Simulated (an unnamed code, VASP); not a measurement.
**B: VASP beside the unnamed code**

The input INCAR:

```
SYSTEM = B
PREC     = Accurate       ! precision mode
ENCUT    = 600            ! plane-wave cutoff, eV
EDIFF    = 1E-6           ! SCF threshold, eV
ISMEAR   = -1             ! smearing method
SIGMA    = 0.05           ! smearing width, eV
LREAL    = .False.        ! projectors in reciprocal space
LASPH    = .True.         ! aspherical terms in the spheres
NELM     = 80             ! most SCF steps
ALGO     = Normal         ! electronic algorithm
ISIF     = 3              ! what is computed and relaxed
LWAVE    = .False.        ! write WAVECAR
LCHARG   = .False.        ! write CHGCAR
GGA      = PE             ! functional
IBRION   = 2              ! ionic algorithm
NSW      = 60             ! ionic steps
EDIFFG   = -0.005         ! ionic threshold
```

File KPOINTS:

```
regular mesh
0
Gamma
  21 21 21
  0 0 0
```

POSCAR

```
B
1.0
   -1.8257976008      1.8257976008      1.0041886805
    1.8257976008     -1.8257976008      1.0041886805
    1.8257976008      1.8257976008     -1.0041886805
B
2
Direct
   -0.3750000000     -0.1250000000     -0.2500000000
    0.3750000000      0.1250000000      0.2500000000
```

Input for the unnamed code:

```yaml
crystal:
  lattice:
    - [-1.8257976008, 1.8257976008, 1.0041886805]
    - [1.8257976008, -1.8257976008, 1.0041886805]
    - [1.8257976008, 1.8257976008, -1.0041886805]
  atoms:
    - { symbol: B, position: [-0.375, -0.125, -0.25] }
    - { symbol: B, position: [0.375, 0.125, 0.25] }
kpoints:
  mp_grid: { grid: [21, 21, 21] }
scf:
  occupations: { method: fermi_dirac, width: 0.05 }
hamiltonian:
  xc: pbe
  pseudopotentials: { kind: paw }
output:
  forces: true
  stress: true
  write_density: true
  write_potential: true
  elf: true
  volumetric_format: npy
relax:
  f_tol: 0.005
  max_steps: 40
  cell: {}
```

Alike in both runs: task relaxation of cell and atoms; functional PBE; k mesh 21 × 21 × 21; occupations fermi-dirac, width 0.05 eV; no spin polarisation.

```csv
,VASP,unnamed code
version,VASP 6.6.1,unnamed code
potentials or method,"VASP PAW PBE potentials, release 64 (B)","PAW with the unnamed code's default frozen-core files, scalar-relativistic"
plane-wave cutoff (eV),600,420
valence electrons in the cell,6,6
```

The unnamed code gave:

| Item | Value |
| --- | --- |
| relaxed volume (Å³/atom) | 7.99 |
| relaxed length of the cell vector where the two differ most in proportion (Å) | 3.263 |

Which values does VASP return?

Relaxed volume (Å³/atom): 7.98; relaxed length of the cell vector where the two differ most in proportion (Å): 3.261.

Noted on VASP's run: the volume moved by over 15 %.

Run times:

|  | VASP | unnamed code |
| --- | --- | --- |
| wall time | not given | 99 s |
| run on | 1 core | 1 thread |
| processor | Intel Xeon 8259CL | Arm Neoverse V1 |
| launch command | `mpirun -np 1 vasp_std > vasp.out` | `dft run input.yaml --threads 1 --pin off --max-ram 2048MiB --backend cpu --events-out ev --progress --plain --runs-dir out` |

Each time is that of a single run on a host shared with other jobs, which can slow it. The unnamed code's time covers its whole relaxation, of 18 steps. The unnamed code was a development build.
